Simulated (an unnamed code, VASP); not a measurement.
## Si in VASP and in the unnamed code

The input INCAR:

```
SYSTEM = Si
ALGO     = Normal         ! electronic algorithm
DIPOL    = 0.5 0.5 0.500
EDIFF    = 1E-6           ! SCF threshold, eV
ENCUT    = 520            ! plane-wave cutoff, eV
GGA      = PE             ! functional
IDIPOL   = 3            
ISIF     = 2              ! what is computed and relaxed
ISMEAR   = -1             ! smearing method
LASPH    = .TRUE.         ! aspherical terms in the spheres
LCHARG   = .TRUE.         ! write CHGCAR
LDIPOL   = .TRUE.       
LELF     = .TRUE.         ! ELF
LREAL    = .FALSE.        ! projectors in reciprocal space
LVACPOTAV= .TRUE.       
LVHAR    = .TRUE.       
LWAVE    = .FALSE.        ! write WAVECAR
NBANDS   = 26             ! bands
NELM     = 60             ! most SCF steps
PREC     = Accurate       ! precision mode
SIGMA    = 0.02           ! smearing width, eV
```

Contents of KPOINTS:

```
k-points
0
G
  9 9 1
  0 0 0
```

POSCAR

```
Si
1.0
    3.8685410222      0.0000000000      0.0000000000
   -1.9342705111      3.3502548008      0.0000000000
    0.0000000000      0.0000000000     26.2656000000
Si
8
Direct
    0.8333333330      0.1666666670      0.3045806269
    0.1666666670      0.8333333330      0.3346451454
    0.1666666670      0.8333333330      0.4248387023
    0.5000000000      0.5000000000      0.4549032215
    0.5000000000      0.5000000000      0.5450967785
    0.8333333330      0.1666666670      0.5751612977
    0.8333333330      0.1666666670      0.6653548546
    0.1666666670      0.8333333330      0.6954193731
```

Input for the unnamed code:

```yaml
crystal:
  lattice:
    - [3.8685410222, 0.0, 0.0]
    - [-1.9342705111, 3.3502548008, 0.0]
    - [0.0, 0.0, 26.2656]
  atoms:
    - { symbol: Si, position: [0.833333333, 0.166666667, 0.3045806269] }
    - { symbol: Si, position: [0.166666667, 0.833333333, 0.3346451454] }
    - { symbol: Si, position: [0.166666667, 0.833333333, 0.4248387023] }
    - { symbol: Si, position: [0.5, 0.5, 0.4549032215] }
    - { symbol: Si, position: [0.5, 0.5, 0.5450967785] }
    - { symbol: Si, position: [0.833333333, 0.166666667, 0.5751612977] }
    - { symbol: Si, position: [0.833333333, 0.166666667, 0.6653548546] }
    - { symbol: Si, position: [0.166666667, 0.833333333, 0.6954193731] }
kpoints:
  mp_grid: { grid: [9, 9, 1] }
scf:
  occupations: { method: fermi_dirac, width: 0.02 }
hamiltonian:
  xc: pbe
  pseudopotentials: { kind: all_electron, lapw: { basis_error: 0.001 } }
output:
  forces: true
  stress: true
  eigenvalues: true
  populations: true
  dos: { projected: true, de: 0.2, e_range: [-14, 8] }
efield:
  axis: 3
  amplitude: 0
  dipole_correction: true
```

Alike in both runs: task single point; functional PBE; k mesh 9 × 9 × 1; occupations fermi-dirac, width 0.02 eV; no spin polarisation.

|  | VASP | unnamed code |
| --- | --- | --- |
| version | VASP 6.6.1 | unnamed code |
| potentials or method | VASP PAW PBE potentials, release 64 (Si), cutoff 520 eV | all-electron LAPW, scalar-relativistic |

The unnamed code gave:

```
rms of the force components (eV/Å) : 0.287
```

Problem. Estimate VASP's values.

Solution. rms of the force components (eV/Å): 0.288.

Atom by atom the forces differ by 0.002 eV/Å (rms over components). The unnamed code ran all-electron here, and VASP with PAW potentials.

How long it took:

- unnamed code: 40 s of wall time on 3 threads of an Arm Neoverse V1, started by `dft run input.yaml --threads 3 --pin off --max-ram 8192MiB --backend cpu --events-out ev --progress --plain --runs-dir out`.

Each run was timed once on a host shared with other jobs, which can slow it. A time includes anything else that the run computed. The unnamed code was a development build. These times show the scale of the cost.
